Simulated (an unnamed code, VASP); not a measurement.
## One calculation of TiO, two programs

File POSCAR:

```
TiO
1.0
    4.0866680000      0.0000000000      0.0000000000
    0.0000000000      4.0866680000      0.0000000000
    0.0000000000      0.0000000000      4.0866680000
Ti O
3 3
Direct
    0.5000000000      0.5000000000      0.0000000000
    0.0000000000      0.5000000000      0.5000000000
    0.5000000000      0.0000000000      0.5000000000
    0.0000000000      0.5000000000      0.0000000000
    0.5000000000      0.0000000000      0.0000000000
    0.0000000000      0.0000000000      0.5000000000
```

The input INCAR.step1:

```
ALGO = Normal
EDIFF = 1E-4
ENCUT = 520
GGA = PE
ISMEAR = 0
LASPH = True
LCHARG = False
LREAL = False
LWAVE = True
NBANDS = 36
NELM = 60
PREC = Accurate
SIGMA = 0.1
```

File INCAR.step2:

```
ALGO = Normal
EDIFF = 1E-7
ENCUT = 520
ISIF = 2
ISMEAR = 0
ISTART = 1
LASPH = True
LCHARG = False
LMIXTAU = True
LREAL = False
LWAVE = False
METAGGA = R2SCAN
NBANDS = 36
NELM = 60
PREC = Accurate
SIGMA = 0.1
```

KPOINTS

```
k-points
0
Gamma
  10 10 10
```

Input for the unnamed code:

```yaml
crystal:
  lattice:
    - [4.086668, 0.0, 0.0]
    - [0.0, 4.086668, 0.0]
    - [0.0, 0.0, 4.086668]
  atoms:
    - { symbol: Ti, position: [0.5, 0.5, 0.0] }
    - { symbol: Ti, position: [0.0, 0.5, 0.5] }
    - { symbol: Ti, position: [0.5, 0.0, 0.5] }
    - { symbol: O, position: [0.0, 0.5, 0.0] }
    - { symbol: O, position: [0.5, 0.0, 0.0] }
    - { symbol: O, position: [0.0, 0.0, 0.5] }
basis:
  ecutwfc: 500
kpoints:
  mp_grid: { grid: [10, 10, 10] }
hamiltonian:
  xc: r2scan
scf:
  occupations: { method: gaussian, width: 0.1 }
  lower_state_search: "off"
output:
  forces: true
  stress: true
  eigenvalues: true
```

Alike in both runs: task single point; functional r2SCAN; k mesh 10 × 10 × 10; occupations gaussian, width 0.1 eV; no spin polarisation.

```csv
,VASP,unnamed code
version,VASP 6.6.1,unnamed code
potentials or method,"VASP PAW PBE potentials, release 64 (Ti_sv, O), cutoff 520 eV","scalar-relativistic, plane waves, PAW"
valence electrons in the cell,54,54
```

```csv
,VASP,unnamed code,unnamed code less VASP
gap on the k mesh at the Fermi level (eV),none,none,-
pressure (GPa),-3.7,-4.8,-1.13
```

VASP's potentials were made for PBE, not for r2SCAN. A gap of «none» marks a metal or a gap that the smearing closes.

Time and hardware:

- unnamed code: 18 s of wall time on 1 thread of an Arm Neoverse V1, started by `dft run input.yaml --threads 1 --pin off --max-ram 2560MiB --backend cpu --events-out ev --progress --plain --runs-dir out`.

Each run was timed once on a shared host, so it is rough. A run may also have computed things that aren't shown. The unnamed code was a development build. These times show the scale of the cost.
